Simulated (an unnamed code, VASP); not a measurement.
## One calculation of ZnH2, two programs

```xyz
6
Lattice="0.0000 3.1150 3.1150 3.1150 0.0000 3.1150 3.1150 3.1150 0.0000" Properties=species:S:1:pos:R:3 pbc="T T T"
Zn    0.0000    0.0000    0.0000
Zn    1.5575    1.5575    1.5575
H     3.8938    3.8938    3.8938
H     3.8938    2.3363    2.3363
H     2.3363    2.3363    3.8938
H     2.3363    3.8938    2.3363
```

Alike in both runs: task relaxation of cell and atoms; functional PBE; k mesh 6 × 6 × 6; occupations gaussian, width 0.1 eV; no spin polarisation.

```csv
,VASP,unnamed code
version,VASP 6.6.1,unnamed code
potentials or method,"VASP PAW PBE potentials, release 64 (Zn, H)","scalar-relativistic, plane waves, PAW"
plane-wave cutoff (eV),500,420
valence electrons in the cell,28,28
```

|  | VASP | unnamed code | unnamed code less VASP |
| --- | --- | --- | --- |
| gap on the k mesh at the Fermi level, each at its own relaxed structure (eV) | none | none | - |
| relaxed volume (Å³/atom) | 7.48 | 7.52 | +0.042 |
| relaxed length of the cell vector where the two differ most in proportion (Å) | 3.989 | 3.997 | +0.0074 |

A gap of «none» marks a metal or a gap that the smearing closes.

Noted on VASP's run: the volume moved by over 15 %.

Run times:

- unnamed code: 10 s of wall time on 1 thread of an Arm Neoverse V1, started by `dft run input.yaml --threads 1 --pin off --max-ram 2048MiB --backend cpu --events-out ev --progress --plain --runs-dir out`.

Each time is that of a single run on a shared host, so it is rough. The unnamed code's time covers its whole relaxation, of 7 steps. The unnamed code was a development build. These times show the scale of the cost.
